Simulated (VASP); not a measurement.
# La2AlGaO6 (P1) in VASP: further runs

Aim: see how the results for La2AlGaO6 move with the level of theory and the settings. Levels: RPBE, PBEsol. Tasks: single point.

All numbers are computed with VASP 6.6.1; they aren't measurements. Logs are shortened: lines on timing, memory, paths and dates and some standing lists are left out, and cuts for length are marked.

## Step 1: The cell of the first run

The typed cell holds 10 atoms: a = 7.614 Å, b = 3.807 Å, c = 3.807 Å, α = 90.00°, β = 90.00°, γ = 90.00°.

## Step 2: Single point, RPBE

INCAR reads:

```
PREC     = Accurate       # precision mode
ENCUT    = 600            # plane-wave cutoff, eV
EDIFF    = 1E-6           # SCF threshold, eV
ISMEAR   = -1             # smearing method
SIGMA    = 0.05           # smearing width, eV
LREAL    = False          # projectors in reciprocal space
LASPH    = True           # aspherical terms in the spheres
NELM     = 200            # most SCF steps
ALGO     = Normal         # electronic algorithm
ISIF     = 2              # what is computed and relaxed
LWAVE    = False          # write WAVECAR
LCHARG   = False          # write CHGCAR
GGA      = RP             # functional
NBANDS   = 48             # bands
GGA_COMPAT= False        
LMAXMIX  = 6              # l up to which the mixer works
```

KPOINTS reads:

```
Automatic mesh
0
Gamma
  2 2 2
  0.5 0.5 0.5
```

POSCAR reads:

```
La2AlGaO6
1.0
    7.6143170000      0.0000000000      0.0000000000
    0.0000000000      3.8071580000      0.0000000000
    0.0000000000      0.0000000000      3.8071580000
La Ga Al O
2 1 1 6
Direct
    0.9987890000      0.0072540000      0.0092920000
    0.4995790000      0.0032580000      0.9818960000
    0.2503010000      0.5233060000      0.4961920000
    0.7395470000      0.4607420000      0.5047170000
    0.2618650000      0.4865060000      0.0200450000
    0.7602750000      0.4910130000      0.0077700000
    0.0028720000      0.5138990000      0.4900430000
    0.5052610000      0.5038800000      0.4829880000
    0.2558460000      0.0277380000      0.5315300000
    0.7570710000      0.9595480000      0.5022520000
```

Potentials or basis: VASP PAW PBE potentials, release 64 (La, Ga_d, Al, O).

The run is started by

```console
$ cat potpaw_PBE.64/La/POTCAR potpaw_PBE.64/Ga_d/POTCAR potpaw_PBE.64/Al/POTCAR potpaw_PBE.64/O/POTCAR > POTCAR
$ mpirun -np 1 vasp_std > vasp.out
```

OUTCAR:

```text
PREC = Accurate
   ENCUT = 600
   EDIFF = 1E-6
   ISMEAR = -1
   LREAL = False
   LASPH = True
   NELM = 200
   ISIF = 2
   GGA = RP

 ion  position               nearest neighbor table
   1  0.999  0.007  0.009-   6 2.59   7 2.62  10 2.63   7 2.66   9 2.67  10 2.67   6 2.68   5 2.71
                             7 2.73   7 2.76   9 2.79   5 2.82   4 3.23   3 3.24   4 3.25   3 3.30
   2  0.500  0.003  0.982-   9 2.53   5 2.58   5 2.68  10 2.68   8 2.69   8 2.69   8 2.69   8 2.70
                             6 2.72   6 2.78  10 2.79   9 2.80   4 3.11   4 3.21   3 3.22   3 3.28
   3  0.250  0.523  0.496-   5 1.82   7 1.88   9 1.89   9 1.93   8 1.94   5 2.00   2 3.22   1 3.24
                             2 3.28   1 3.30
   4  0.740  0.461  0.505-   8 1.79   6 1.90  10 1.90  10 1.91   6 1.93   7 2.02   2 3.11   2 3.21
                             1 3.23   1 3.25   2 3.30   2 3.40   1 3.43   1 3.45
   5  0.262  0.487  0.020-   3 1.82   3 2.00   2 2.58   2 2.68   1 2.71   1 2.82
   6  0.760  0.491  0.008-   4 1.90   4 1.93   1 2.59   1 2.68   2 2.72   2 2.78
   7  0.003  0.514  0.490-   3 1.88   4 2.02   1 2.62   1 2.66   1 2.73   1 2.76
   8  0.505  0.504  0.483-   4 1.79   3 1.94   2 2.69   2 2.69   2 2.69   2 2.70
   9  0.256  0.028  0.532-   3 1.89   3 1.93   2 2.53   1 2.67   1 2.79   2 2.80
  10  0.757  0.960  0.502-   4 1.90   4 1.91   1 2.63   1 2.67   2 2.68   2 2.79

  LATTYP: Found a simple tetragonal cell.
 ALAT       =     3.8071580000
 C/A-ratio  =     2.0000002627

  Lattice vectors:

 A1 = (   0.0000000000,   3.8071580000,   0.0000000000)
 A2 = (   0.0000000000,   0.0000000000,   3.8071580000)
 A3 = (   7.6143170000,   0.0000000000,   0.0000000000)

Analysis of symmetry for initial positions (statically):
=====================================================================
 Subroutine PRICEL returns:
 Original cell was already a primitive cell.

 Routine SETGRP: Setting up the symmetry group for a
 simple tetragonal supercell.

 Subroutine GETGRP returns: Found  1 space group operations
 (whereof  1 operations were pure point group operations)
 out of a pool of 16 trial point group operations.

The static configuration has the point symmetry C_1 .

Analysis of symmetry for dynamics (positions and initial velocities):
=====================================================================
 Subroutine PRICEL returns:
 Original cell was already a primitive cell.

 Routine SETGRP: Setting up the symmetry group for a
 simple tetragonal supercell.

 Subroutine GETGRP returns: Found  1 space group operations
 (whereof  1 operations were pure point group operations)
 out of a pool of 16 trial point group operations.

The dynamic configuration has the point symmetry C_1 .

 Subroutine INISYM returns: Found  1 space group operations
 (whereof  1 operations are pure point group operations),
[... 105 lines left out ...]
   EFERMI =   0.00;   METHOD = LEGACY
   ISMEAR =    -1;   SIGMA  =   0.05  broadening in eV -4-tet -1-fermi 0-gaus
   EFERMI_NEDOS =   21; number of points for ismear=-14 and -15
   IALGO  =     38    algorithm
   IMIX   =      4    mixing-type and parameters
     AMIX     =   0.40;   BMIX     =  1.00
     AMIX_MAG =   1.60;   BMIX_MAG =  1.00
  volume/ion in A,a.u.               =      11.04        74.48
  Fermi-wavevector in a.u.,A,eV,Ry     =   1.432873  2.707738 27.934477  2.053126
  Thomas-Fermi vector in A             =   2.552453
   LORBIT       =      0    0 simple, 1 ext, 2 COOP (PROOUT), +10 PAW based schemes
   GGA     = RP    functional components
   LHFCALC =     F    Hartree Fock is set to
   AEXX    =    0.0000 exact exchange contribution
   IVDW    =     0    specifies the selected vdW correction
   LEPSILON=     F    determine dielectric tensor
   LRPA    =     F    only Hartree local field effects (RPA)
 non-spin polarized calculation
  energy-cutoff  :      600.00
  volume of cell :      110.37
 maximum number of plane-waves:      3693
 NGX is ok and might be reduce to    60
   NGX = 31   NGY = 15   NGZ = 15

 number of electron      73.9999998 magnetization

 Free energy of the ion-electron system (eV)
  ---------------------------------------------------
  ext. energy  EPLUGINS =         0.00000000
  ---------------------------------------------------
  free energy    TOTEN  =       -70.36534703 eV

  energy without entropy =      -70.36534703  energy(sigma->0) =      -70.36534703

 E-fermi :   9.0834     XC(G=0): -11.7761

 val. band max:        7.8261308316   @ k =   0.2500  -0.2500   0.2500
 cond. band min:      12.1467077131   @ k =   0.2500   0.2500   0.2500
 fundamental gap:      4.3205768815
 Fermi energy:         9.0833915176

 k-point     1 :       0.2500    0.2500    0.2500
  band No.  band energies     occupation
      1     -22.5673      2.00000
      2     -22.3904      2.00000
      3     -10.4141      2.00000
      4     -10.0800      2.00000
      5      -9.3002      2.00000
      6      -9.1719      2.00000
[... 193 lines left out ...]
     47      12.5763      0.00000
     48      12.6129      0.00000

------------------------ aborting loop because EDIFF is reached ----------------------------------------

  FORCE on cell =-STRESS in cart. coord.  units (eV):
  Direction    XX          YY          ZZ          XY          YZ          ZX
  --------------------------------------------------------------------------------------
  -------------------------------------------------------------------------------------
  Total       10.4284185      9.6764140     11.4251672     -0.1269849      0.1668358      0.0348339
  in kB      151.3896831    140.4728093    165.8595159     -1.8434441      2.4219599      0.5056853
  external PRESSURE =     152.5740028 kB  Pullay stress =       0.0000000 kB

 VOLUME and BASIS-vectors are now :
 -----------------------------------------------------------------------------
  energy-cutoff  :      600.00
  volume of cell :      110.37
      direct lattice vectors                 reciprocal lattice vectors
     7.614317000  0.000000000  0.000000000     0.131331543  0.000000000  0.000000000
     0.000000000  3.807158000  0.000000000     0.000000000  0.262663120  0.000000000
     0.000000000  0.000000000  3.807158000     0.000000000  0.000000000  0.262663120

 POSITION                                       TOTAL-FORCE (eV/Angst)
 -----------------------------------------------------------------------------------
      7.60510      0.02762      0.03538        -0.137046     -0.253003     -0.073384
      3.80395      0.01240      3.73823        -0.108433     -0.254464      0.404570
      1.90587      1.99231      1.88908         0.035135      0.020695      1.476707
      5.63115      1.75412      1.92154         2.056443      1.101029     -0.175451
      1.99392      1.85221      0.07631        -0.011918      0.610933     -2.041928
      5.78897      1.86936      0.02958        -0.584464     -0.936268     -0.668821
      0.02187      1.95649      1.86567        -1.304560     -0.463922      0.301572
      3.84722      1.91835      1.83881         0.532899     -0.258086      0.556645
      1.94809      0.10560      2.02362         0.062646     -1.613744     -0.059815
      5.76458      3.65315      1.91215        -0.540702      2.046830      0.279904
 -----------------------------------------------------------------------------------
    total drift:                                0.000129      0.001988      0.000426

  FREE ENERGIE OF THE ION-ELECTRON SYSTEM (eV)
  ---------------------------------------------------
  free  energy   TOTEN  =       -70.3653470317 eV

  energy  without entropy=      -70.3653470317  energy(sigma->0) =      -70.36534703
```

Wall time 79 s (1 thread of Intel Xeon (Emerald Rapids), shared host); peak memory 0.25 GiB.

Results:

```
Free energy            : -70.3653 eV
Pressure               : 15.3 GPa
Largest force          : 2.339 eV/Å
Band gap on the k mesh : 4.32 eV (least direct gap 4.34 eV)
```

Forces in eV/Å, atoms in the order of the input:
```
La  -0.137 -0.253 -0.073
La  -0.108 -0.254  0.405
Ga   0.035  0.021  1.477
Al   2.056  1.101 -0.175
O   -0.012  0.611 -2.042
O   -0.584 -0.936 -0.669
O   -1.305 -0.464  0.302
O    0.533 -0.258  0.557
O    0.063 -1.614 -0.060
O   -0.541  2.047  0.280
```

Stress tensor (GPa, compression positive):
```
15.14 -0.18  0.05
-0.18 14.05  0.24
 0.05  0.24 16.59
```

Caveat: the k points lie up to 0.83 Å⁻¹ apart; the PAW data sets were made with another functional, which shifts forces and pressure a little; spin-orbit coupling is left out, which moves the levels of the heavy elements; a shifted mesh leaves out Γ, where band edges can lie. A k mesh can miss the band edges.

## Step 3: Single point, PBEsol

INCAR reads:

```
SYSTEM = La2AlGaO6
PREC = Accurate ; ENCUT = 600
EDIFF = 1E-6 ; ISMEAR = -1
SIGMA = 0.05 ; LREAL = .False.
LASPH = .True. ; NELM = 200
ALGO = Normal ; ISIF = 2
LWAVE = .False. ; LCHARG = .True.
GGA = PS ; LELF = .True.
LVHAR = .True. ; NELECT = 68.0
NBANDS = 48 ; GGA_COMPAT = .False.
LMAXMIX = 6
```

KPOINTS is that of step 2.

POSCAR is that of step 2.

Potentials or basis: VASP PAW PBE potentials, release 64 (La, Ga_d, Al, O).

The run is started by

```console
$ cat potpaw_PBE.64/La/POTCAR potpaw_PBE.64/Ga_d/POTCAR potpaw_PBE.64/Al/POTCAR potpaw_PBE.64/O/POTCAR > POTCAR
$ mpirun -np 1 vasp_std > vasp.out
```

Run time: 1.7 min. Hardware: 1 thread of Intel Xeon 8481C, shared host; peak memory 0.25 GiB.

Results (log left out):

| Item | Value |
| --- | --- |
| Free energy | -118.6901 eV |
| Largest force | 2.058 eV/Å |

Forces in eV/Å, atoms in the order of the input:
```
La   0.249 -0.312 -0.172
La   0.097 -0.470  0.704
Ga   0.301  0.481  1.465
Al   1.919  0.743 -0.042
O   -0.052  0.088 -1.920
O   -0.309 -0.170 -0.406
O   -1.175 -0.181  0.332
O   -0.744  0.034  0.185
O   -0.149 -0.366 -0.145
O   -0.138  0.153 -0.002
```

Levels at points of the mesh, in eV from the Fermi level:
```csv
k point,band 31,band 32,band 33,band 34,band 35,band 36,band 37,band 38
"(0.25, 0.25, 0.25)",-1.03,-0.39,-0.10,-0.07,0.05,0.11,0.28,7.44
```

Caveat: the k points lie up to 0.83 Å⁻¹ apart, too coarse for converged energies, forces and pressures; the cell carries a net charge on a neutralising background, which shifts energy and pressure; the cell is charged against a uniform background, so pressure and absolute levels hang on convention; the PAW data sets were made with another functional, which shifts forces and pressure a little; spin-orbit coupling is left out, which moves the levels of the heavy elements.
